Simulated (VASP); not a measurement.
# ZrH (C2) in VASP: single point with PBEsol

Aim: the single point of ZrH with PBEsol.

Program: VASP 6.6.1. These are calculated values, not measurements. Logs are shortened: lines on timing, memory, paths and dates and some standing lists are left out, and cuts for length are marked.

### Step 1. The cell of the first run

Symmetry: C2, No. 5, monoclinic system. Conventional cell: a = 4.586 Å, b = 4.586 Å, c = 4.948 Å, α = 90.00°, β = 90.00°, γ = 90.00°. Zr (site symmetry 1) has 4 H at 1.96 to 2.13 Å within 2.6 Å. Within 2.6 Å of H (site symmetry 2) lie 4 Zr at 1.96 to 2.13 Å and 2 H at 2.48 Å. H (site symmetry 2) has 4 Zr at 2.04 Å and 2 H at 2.48 Å within 2.7 Å.

### Step 2. Single point, PBEsol (atom 3 (H) moved by (-0.150, +0.000) A along [1 1 0] and z)

File INCAR:

```
ALGO = Normal ; EDIFF = 1E-6
ENCUT = 520 ; GGA = PS
ISIF = 2 ; ISMEAR = 0
LASPH = T ; LCHARG = T
LELF = T ; LREAL = F
LVHAR = T ; LWAVE = F
NBANDS = 21 ; NELM = 60
PREC = Accurate ; SIGMA = 0.15
```

File KPOINTS:

```
k-points
0
Gamma
  14 14 10
```

File POSCAR:

```
ZrH
1.0
    3.2427916985      0.0000000000      0.0000000000
    0.0000000000      3.2427916985      0.0000000000
    0.0000000000      0.0000000000      4.9480000000
Zr H
2 2
Direct
    0.0000000000      0.5000000000      0.0000000000
    0.5000000000      0.0000000000      0.5000000000
   -0.0327082425     -0.0327082425      0.7500000000
    0.0000000000      0.0000000000      0.2500000000
```

Potentials or basis: VASP PAW PBE potentials, release 64 (Zr_sv, H).

Command:

```sh
cat potpaw_PBE.64/Zr_sv/POTCAR potpaw_PBE.64/H/POTCAR > POTCAR
mpirun -np 1 vasp_std > vasp.out
```

OUTCAR:

```text
EDIFF = 1E-6
   ENCUT = 520
   GGA = PS
   ISIF = 2
   ISMEAR = 0
   LASPH = T
   LREAL = F
   NELM = 60
   PREC = Accurate

 ion  position               nearest neighbor table
   1  0.000  0.500  0.000-   3 1.96   4 2.04   4 2.04   3 2.13   2 3.37   2 3.37   2 3.37   2 3.37
                             2 3.37   2 3.37   2 3.37   2 3.37
   2  0.500  0.000  0.500-   3 1.96   4 2.04   4 2.04   3 2.13   1 3.37   1 3.37   1 3.37   1 3.37
                             1 3.37   1 3.37   1 3.37   1 3.37
   3  0.967  0.967  0.750-   1 1.96   2 1.96   2 2.13   1 2.13
   4  0.000  0.000  0.250-   1 2.04   2 2.04   1 2.04   2 2.04

  LATTYP: Found a simple tetragonal cell.
 ALAT       =     3.2427916985
 C/A-ratio  =     1.5258457712

  Lattice vectors:

 A1 = (   3.2427916985,   0.0000000000,   0.0000000000)
 A2 = (   0.0000000000,   3.2427916985,   0.0000000000)
 A3 = (   0.0000000000,   0.0000000000,   4.9480000000)

Analysis of symmetry for initial positions (statically):
=====================================================================
 Subroutine PRICEL returns:
 Original cell was already a primitive cell.

 Routine SETGRP: Setting up the symmetry group for a
 simple tetragonal supercell.

 Subroutine GETGRP returns: Found  2 space group operations
 (whereof  1 operations were pure point group operations)
 out of a pool of 16 trial point group operations.

The static configuration has the point symmetry C_1 .
 The point group associated with its full space group is C_2 .

Analysis of symmetry for dynamics (positions and initial velocities):
=====================================================================
 Subroutine PRICEL returns:
 Original cell was already a primitive cell.

 Routine SETGRP: Setting up the symmetry group for a
 simple tetragonal supercell.

 Subroutine GETGRP returns: Found  2 space group operations
 (whereof  1 operations were pure point group operations)
 out of a pool of 16 trial point group operations.

The dynamic configuration has the point symmetry C_1 .
 The point group associated with its full space group is C_2 .

 Subroutine INISYM returns: Found  2 space group operations
 (whereof  1 operations are pure point group operations),
 and found     1 'primitive' translations

----------------------------------------------------------------------------------------

                                     Primitive cell

  volume of cell :      52.0317

  direct lattice vectors                    reciprocal lattice vectors
     3.242791699  0.000000000  0.000000000     0.308376267  0.000000000  0.000000000
     0.000000000  3.242791699  0.000000000     0.000000000  0.308376267  0.000000000
     0.000000000  0.000000000  4.948000000     0.000000000  0.000000000  0.202101859

  length of vectors
     3.242791699  3.242791699  4.948000000     0.308376267  0.308376267  0.202101859

  position of ions in fractional coordinates (direct lattice)
     0.000000000  0.500000000  0.000000000
     0.500000000  0.000000000  0.500000000
     0.967291757  0.967291757  0.750000000
     0.000000000  0.000000000  0.250000000

  ion indices of the primitive-cell ions
   primitive index   ion index
                 1           1
                 2           2
                 3           3
                 4           4

----------------------------------------------------------------------------------------

 KPOINTS: k-points

Automatic generation of k-mesh.
 Grid dimensions read from file:
 generate k-points for:   14   14   10

 Generating k-lattice:

  Cartesian coordinates                     Fractional coordinates (reciprocal lattice)
     0.022026876  0.000000000  0.000000000     0.071428571  0.000000000  0.000000000
     0.000000000  0.022026876  0.000000000     0.000000000  0.071428571  0.000000000
     0.000000000  0.000000000  0.020210186     0.000000000  0.000000000  0.100000000

  Length of vectors
     0.022026876  0.022026876  0.020210186

  Shift w.r.t. Gamma in fractional coordinates (k-lattice)
     0.000000000  0.000000000  0.000000000

 Subroutine IBZKPT returns following result:
 ===========================================

 Found    534 irreducible k-points:

 Following reciprocal coordinates:
            Coordinates               Weight
  0.000000  0.000000  0.000000      1.000000
  0.071429  0.000000  0.000000      4.000000
  0.142857  0.000000  0.000000      4.000000
  0.214286  0.000000  0.000000      4.000000
  0.285714  0.000000  0.000000      4.000000
  0.357143  0.000000  0.000000      4.000000
[... 16 lines left out ...]
 -0.142857  0.142857  0.000000      2.000000
  0.214286  0.142857  0.000000      4.000000
 [... further k-points ...]
   k-points           NKPTS =    534   k-points in BZ     NKDIM =    534   number of bands    NBANDS=     21
   number of dos      NEDOS =    301   number of ions     NIONS =      4
   total plane-waves  NPLWV =  23040
   dimension x,y,z NGX =    24 NGY =   24 NGZ =   40
   dimension x,y,z NGXF=    48 NGYF=   48 NGZF=   80
   ions per type =               2   2
   NGX,Y,Z   is equivalent  to a cutoff of  12.30, 12.30, 13.44 a.u.
   NGXF,Y,Z  is equivalent  to a cutoff of  24.61, 24.61, 26.88 a.u.
 SYSTEM =  unknown system
   PREC   = accura    normal or accurate (medium, high low for compatibility)
   ISTART =      0    job   : 0-new  1-cont  2-samecut
   ICHARG =      2    charge: 1-file 2-atom 10-const
   ISPIN  =      1    spin polarized calculation?
   LNONCOLLINEAR =      F non collinear calculations
   LSORBIT =      F    spin-orbit coupling
   LASPH  =      T    aspherical Exc in radial PAW
   ENCUT  =  520.0 eV  38.22 Ry    6.18 a.u.   6.03  6.03  9.20*2*pi/ulx,y,z
   NELM   =     60;   NELMIN=  2; NELMDL= -5     # of ELM steps
   EDIFF  = 0.1E-05   stopping-criterion for ELM
   LREAL  =      F    real-space projection
   EDIFFG = 0.1E-04   stopping-criterion for IOM
   NSW    =      0    number of steps for IOM
   IBRION =     -1    ionic relax: 0-MD 1-quasi-New 2-CG
   NFREE  =      0    steps in history (QN), initial steepest desc. (CG)
   ISIF   =      2    stress and relaxation
   ISYM   =      2    0-nonsym 1-usesym 2-fastsym
   POTIM  = 0.5000    time-step for ionic-motion
   TEBEG  =    0.0;   TEEND  =   0.0 temperature during run
   PSTRESS=    0.0 pullay stress
   NELECT =      26.0000    total number of electrons
   NUPDOWN=      -1.0000    fix difference up-down
   EMIN   =  10.00;   EMAX   =-10.00  energy-range for DOS
   EFERMI =   0.00;   METHOD = LEGACY
   ISMEAR =     0;   SIGMA  =   0.15  broadening in eV -4-tet -1-fermi 0-gaus
   EFERMI_NEDOS =   21; number of points for ismear=-14 and -15
   IALGO  =     38    algorithm
   IMIX   =      4    mixing-type and parameters
     AMIX     =   0.40;   BMIX     =  1.00
     AMIX_MAG =   1.60;   BMIX_MAG =  1.00
  volume/ion in A,a.u.               =      13.01        87.78
  Fermi-wavevector in a.u.,A,eV,Ry     =   1.299102  2.454947 22.962100  1.687667
  Thomas-Fermi vector in A             =   2.430388
   LORBIT       =      0    0 simple, 1 ext, 2 COOP (PROOUT), +10 PAW based schemes
   GGA     = PS    functional components
   LHFCALC =     F    Hartree Fock is set to
   AEXX    =    0.0000 exact exchange contribution
   IVDW    =     0    specifies the selected vdW correction
   LEPSILON=     F    determine dielectric tensor
   LRPA    =     F    only Hartree local field effects (RPA)
 non-spin polarized calculation
 Gauss-broadening in eV      SIGMA  =   0.15
  energy-cutoff  :      520.00
  volume of cell :       52.03
 maximum number of plane-waves:      1426
   NGX = 13   NGY = 13   NGZ = 19

 number of electron      26.0000000 magnetization

 Free energy of the ion-electron system (eV)
  ---------------------------------------------------
  ext. energy  EPLUGINS =         0.00000000
  ---------------------------------------------------
  free energy    TOTEN  =       -26.59793039 eV

  energy without entropy =      -26.57529083  energy(sigma->0) =      -26.58661061

 E-fermi :   8.1220     XC(G=0): -11.1606

 val. band max:        8.1215542653   @ k =   0.1429   0.0714   0.2000
 cond. band min:       8.1226941650   @ k =  -0.3571  -0.0714   0.4000
 fundamental gap:      0.0011398997
 Fermi energy:         8.1219580658

 k-point     1 :       0.0000    0.0000    0.0000
  band No.  band energies     occupation
      1     -40.7036      2.00000
      2     -40.5954      2.00000
      3     -19.1068      2.00000
      4     -18.6073      2.00000
      5     -18.6047      2.00000
      6     -18.4020      2.00000
[... 13 lines left out ...]
     20      12.8446      0.00000
     21      14.3502      0.00000

 k-point     2 :       0.0714    0.0000    0.0000
  band No.  band energies     occupation
      1     -40.7001      2.00000
      2     -40.5946      2.00000
      3     -19.0952      2.00000
      4     -18.6313      2.00000
      5     -18.6018      2.00000
      6     -18.4078      2.00000
[... 13 lines left out ...]
     20      12.8352      0.00000
     21      14.7148      0.00000

 k-point     3 :       0.1429    0.0000    0.0000
  band No.  band energies     occupation
      1     -40.6902      2.00000
      2     -40.5926      2.00000
      3     -19.0613      2.00000
      4     -18.7015      2.00000
      5     -18.5901      2.00000
      6     -18.4730      2.00000
[... 13 lines left out ...]
     20      12.9680      0.00000
     21      15.0836      0.00000

 k-point     4 :       0.2143    0.0000    0.0000
  band No.  band energies     occupation
      1     -40.6753      2.00000
      2     -40.5903      2.00000
      3     -19.0080      2.00000
      4     -18.8023      2.00000
      5     -18.5791      2.00000
      6     -18.5722      2.00000
[... 13 lines left out ...]
     20      13.4159      0.00000
     21      14.3573      0.00000

 k-point     5 :       0.2857    0.0000    0.0000
  band No.  band energies     occupation
      1     -40.6572      2.00000
      2     -40.5893      2.00000
      3     -18.9412      2.00000
      4     -18.9113      2.00000
      5     -18.6927      2.00000
      6     -18.5518      2.00000
[... 13 lines left out ...]
     20      13.8376      0.00000
     21      14.1932      0.00000

 k-point     6 :       0.3571    0.0000    0.0000
  band No.  band energies     occupation
      1     -40.6383      2.00000
      2     -40.5908      2.00000
      3     -19.0131      2.00000
      4     -18.8599      2.00000
      5     -18.7924      2.00000
      6     -18.5497      2.00000
[... 13 lines left out ...]
     20      13.9116      0.00000
     21      14.8669      0.00000

 k-point     7 :       0.4286    0.0000    0.0000
  band No.  band energies     occupation
      1     -40.6210      2.00000
      2     -40.5961      2.00000
      3     -19.0810      2.00000
      4     -18.8602      2.00000
      5     -18.7778      2.00000
      6     -18.6146      2.00000
[... 13 lines left out ...]
     20      14.0681      0.00000
     21      15.4701      0.00000
[... 291 lines left out ...]
      1     -40.6186      2.00000
      2     -40.5943      2.00000
      3     -19.0823      2.00000
      4     -18.8600      2.00000
      5     -18.7721      2.00000
      6     -18.6135      2.00000
[... 13 lines left out ...]
     20      14.0904      0.00000
     21      15.5605      0.00000

 k-point    21 :       0.5000    0.0714    0.0000
  band No.  band energies     occupation
      1     -40.6072      2.00000
      2     -40.6014      2.00000
      3     -19.1067      2.00000
      4     -18.8835      2.00000
      5     -18.7091      2.00000
      6     -18.6703      2.00000
[... 13 lines left out ...]
     20      13.6921      0.00000
     21      15.8206      0.00000

 k-point    22 :       0.1429    0.1429    0.0000
  band No.  band energies     occupation
      1     -40.6775      2.00000
      2     -40.5893      2.00000
      3     -19.0192      2.00000
      4     -18.7272      2.00000
      5     -18.6459      2.00000
      6     -18.5070      2.00000
[... 13 lines left out ...]
     20      13.0789      0.00000
     21      15.8476      0.00000

 k-point    23 :      -0.1429    0.1429    0.0000
  band No.  band energies     occupation
      1     -40.6774      2.00000
      2     -40.5893      2.00000
      3     -19.0185      2.00000
      4     -18.7255      2.00000
      5     -18.6478      2.00000
      6     -18.5077      2.00000
[... 13 lines left out ...]
     20      13.1521      0.00000
     21      15.7080      0.00000

 k-point    24 :       0.2143    0.1429    0.0000
  band No.  band energies     occupation
      1     -40.6631      2.00000
      2     -40.5865      2.00000
      3     -18.9698      2.00000
      4     -18.8124      2.00000
      5     -18.6460      2.00000
      6     -18.5933      2.00000
[... 13 lines left out ...]
     20      13.5476      0.00000
     21      15.0605      0.00000

 [... further k-points ...]

------------------------ aborting loop because EDIFF is reached ----------------------------------------

  FORCE on cell =-STRESS in cart. coord.  units (eV):
  Direction    XX          YY          ZZ          XY          YZ          ZX
  --------------------------------------------------------------------------------------
  -------------------------------------------------------------------------------------
  Total       -0.9290017     -0.9290017     -0.3225672     -0.1064930     -0.5942845      0.5942844
  in kB      -28.6061408    -28.6061408     -9.9326021     -3.2791693    -18.2994154     18.2994107
  external PRESSURE =     -22.3816279 kB  Pullay stress =       0.0000000 kB

 VOLUME and BASIS-vectors are now :
 -----------------------------------------------------------------------------
  energy-cutoff  :      520.00
  volume of cell :       52.03
      direct lattice vectors                 reciprocal lattice vectors
     3.242791699  0.000000000  0.000000000     0.308376267  0.000000000  0.000000000
     0.000000000  3.242791699  0.000000000     0.000000000  0.308376267  0.000000000
     0.000000000  0.000000000  4.948000000     0.000000000  0.000000000  0.202101859

 POSITION                                       TOTAL-FORCE (eV/Angst)
 -----------------------------------------------------------------------------------
      0.00000      1.62140      0.00000        -0.100531     -0.421261      0.077381
      1.62140      0.00000      2.47400        -0.421261     -0.100531     -0.077381
      3.13673      3.13673      3.71100         0.560787      0.560787      0.000000
      0.00000      0.00000      1.23700        -0.038995     -0.038995      0.000000
 -----------------------------------------------------------------------------------
    total drift:                                0.000056      0.000056      0.000000

  FREE ENERGIE OF THE ION-ELECTRON SYSTEM (eV)
  ---------------------------------------------------
  free  energy   TOTEN  =       -26.5979303891 eV

  energy  without entropy=      -26.5752908270  energy(sigma->0) =      -26.58661061
```

Run time: 4.3 min. Hardware: 1 thread of Intel Xeon Platinum 8488C (Sapphire Rapids), shared host; peak memory 0.54 GiB.

What came out:

```yaml
Free_energy: -26.5979 eV
Pressure: -2.2 GPa
Largest_force: 0.793 eV/Å
Band_gap_on_the_k_mesh: zero (bands 13 and 14 overlap by 1.00 eV)
```

Forces in eV/Å, atoms in the order of the input:
```
Zr  -0.101 -0.421  0.077
Zr  -0.421 -0.101 -0.077
H    0.561  0.561  0.000
H   -0.039 -0.039  0.000
```

Stress tensor (GPa, compression positive):
```
-2.86 -0.33  1.83
-0.33 -2.86 -1.83
 1.83 -1.83 -0.99
```

Levels at points of the mesh, in eV from the Fermi level:
| k point | band 11 | band 12 | band 13 | band 14 | band 15 | band 16 |
| --- | --- | --- | --- | --- | --- | --- |
| (0.00, 0.00, 0.00) | -3.03 | -2.88 | 0.04 | 0.65 | 0.66 | 2.28 |
| (0.50, 0.00, 0.00) | -1.96 | -0.75 | -0.59 | -0.26 | 1.65 | 1.90 |
| (0.50, 0.50, 0.00) | -2.93 | -2.85 | -1.88 | 2.83 | 3.98 | 4.34 |
| (0.00, 0.00, 0.50) | -1.74 | -1.73 | -0.01 | 0.02 | 1.72 | 1.76 |
| (0.50, 0.00, 0.50) | -2.77 | -0.16 | 0.25 | 0.52 | 0.56 | 1.06 |
| (0.50, 0.50, 0.50) | -1.97 | -1.96 | -0.33 | -0.32 | 1.57 | 1.59 |

Caveat: the cell differs from its parent crystal (atom 3 (H) moved by (-0.150, +0.000) A along [1 1 0] and z); the PAW data sets were made with another functional, which shifts forces and pressure a little.
